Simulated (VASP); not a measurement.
Crystal: Ta3S4.

```xyz
7
Lattice="6.5361 -1.7026 0.0000 6.5361 1.7026 0.0000 -2.6360 0.0000 5.4870" Properties=species:S:1:pos:R:3 pbc="T T T"
Ta    7.8885    0.0000    3.8245
Ta    2.5478    0.0000    1.6626
Ta    0.0000    0.0000    0.0000
S     0.2830    0.0000    2.4856
S    10.1532    0.0000    3.0014
S     5.8040    0.0000    5.3334
S     4.6322    0.0000    0.1536
```

* Program: VASP 6.6.1
* Task: relaxation of cell and atoms
* Functional: PBE
* Potentials or basis: VASP PAW PBE potentials, release 64 (Ta_pv, S)
* Cutoff: 600 eV
* k mesh: 6 × 6 × 4
* Occupations: gaussian, width 0.1 eV
* Spin: no spin polarisation

At the start: pressure 2.9 GPa; volume 17.45 Å³/atom.

How do energy, volume and symmetry change on relaxing?

Over 12 steps the energy falls by 71.3 meV/atom and the volume is 17.49 Å³/atom (+0.3 %); space group C2/m (No. 12, to 0.1 Å) before and after.

Step by step:
| step | energy change (eV) | largest force (eV/Å) | pressure (GPa) | volume (Å³) |
| --- | --- | --- | --- | --- |
| 1 | 0.0000 | 1.4285 | 2.94 | 122.13 |
| 2 | -0.2718 | 1.0129 | -6.26 | 127.74 |
| 3 | -0.2822 | 0.9587 | -4.95 | 126.79 |
| 4 | -0.4749 | 0.3273 | -0.19 | 122.62 |
| 5 | -0.4761 | 0.3289 | -0.58 | 122.91 |
| 6 | -0.4931 | 0.1853 | 0.39 | 122.24 |
| 7 | -0.4934 | 0.1507 | 0.27 | 122.32 |
| 8 | -0.4961 | 0.0959 | -0.20 | 122.61 |
| 9 | -0.4965 | 0.1064 | -0.43 | 122.75 |
| 10 | -0.4982 | 0.0847 | 0.02 | 122.44 |
| 11 | -0.4982 | 0.0831 | 0.14 | 122.36 |
| 12 | -0.4988 | 0.0367 | 0.05 | 122.45 |

Final structure:
```yaml
crystal:
  lattice:
    - [6.82064, -1.61440, 0.18266]
    - [6.82064, 1.61440, 0.18266]
    - [-2.60183, 0.00000, 5.49075]
  atoms:
    - { symbol: Ta, position: [0.74265, 0.74265, 0.68572] }
    - { symbol: Ta, position: [0.25735, 0.25735, 0.31428] }
    - { symbol: Ta, position: [0.00000, 0.00000, 0.00000] }
    - { symbol: S, position: [0.10613, 0.10613, 0.44077] }
    - { symbol: S, position: [0.89387, 0.89387, 0.55923] }
    - { symbol: S, position: [0.63748, 0.63748, 0.96993] }
    - { symbol: S, position: [0.36252, 0.36252, 0.03007] }
```

Caveat: an odd number of electrons without spin polarisation forces a metal; a magnetic or distorted state may lie lower.

Timing: the PBE cell relaxation behind this (7 atoms in its input) took 34 min of wall time on one MPI rank of Intel Xeon 6975P-C (Granite Rapids). The command was `mpirun -np 1 vasp_std > vasp.out`. The host was shared, so the time is rough.
